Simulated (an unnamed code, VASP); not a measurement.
**Sn: VASP beside the unnamed code**

The input INCAR:

```
SYSTEM = Sn
PREC     = Accurate       ! precision mode
ENCUT    = 500            ! plane-wave cutoff, eV
EDIFF    = 1E-6           ! SCF threshold, eV
ISMEAR   = 0              ! smearing method
SIGMA    = 0.1            ! smearing width, eV
LREAL    = .FALSE.        ! projectors in reciprocal space
LASPH    = .TRUE.         ! aspherical terms in the spheres
NELM     = 120            ! most SCF steps
ALGO     = Normal         ! electronic algorithm
ISIF     = 2              ! what is computed and relaxed
LWAVE    = .FALSE.        ! write WAVECAR
LCHARG   = .TRUE.         ! write CHGCAR
GGA      = CA             ! functional
LELF     = .TRUE.         ! ELF
LVHAR    = .TRUE.       
NBANDS   = 21             ! bands
GGA_COMPAT= .FALSE.
```

The input KPOINTS:

```
regular mesh
0
G
  12 12 12
  0 0 0
```

Contents of POSCAR:

```
Sn
1.0
    0.0000000000      3.2974971440      3.2974971440
    3.2974971440      0.0000000000      3.2974971440
    3.2974971440      3.2974971440      0.0000000000
Sn
2
Direct
    0.5000000000      0.5000000000      0.5000000000
    0.7500000000      0.7500000000      0.7500000000
```

Input for the unnamed code:

```yaml
crystal:
  lattice:
    - [0.0, 3.297497144, 3.297497144]
    - [3.297497144, 0.0, 3.297497144]
    - [3.297497144, 3.297497144, 0.0]
  atoms:
    - { symbol: Sn, position: [0.5, 0.5, 0.5] }
    - { symbol: Sn, position: [0.75, 0.75, 0.75] }
basis:
  ecutwfc: 420
kpoints:
  mp_grid: { grid: [12, 12, 12] }
hamiltonian:
  xc: lda
scf:
  occupations: { method: gaussian, width: 0.1 }
output:
  forces: true
  stress: true
  eigenvalues: true
  write_density: true
  write_potential: true
  elf: true
  volumetric_format: npy
```

Alike in both runs: task single point; functional LDA; k mesh 12 × 12 × 12; occupations gaussian, width 0.1 eV; no spin polarisation.

```csv
,VASP,unnamed code
version,VASP 6.6.1,unnamed code
potentials or method,"VASP PAW LDA potentials, release 64 (Sn_d)","scalar-relativistic, plane waves, PAW"
plane-wave cutoff (eV),500,420
valence electrons in the cell,28,28
```

|  | VASP | unnamed code | unnamed code less VASP |
| --- | --- | --- | --- |
| gap on the k mesh at the Fermi level (eV) | none | none | - |
| pressure (GPa) | -2.2 | -2.2 | +0.01 |

LDA's correlation is that of Perdew and Zunger in VASP and of Perdew and Wang (1992) in the unnamed code. A gap of «none» marks a metal or a gap that the smearing closes.

Run times:

- unnamed code: 17 s of wall time on 1 thread (processor not recorded), started by `dft run input.yaml --threads 1 --pin off --max-ram 1331MiB --backend cpu --events-out ev --progress --plain --runs-dir out`.

Each run was timed once on a shared host, so it is rough. A run may also have computed things that aren't shown. The unnamed code was a development build.
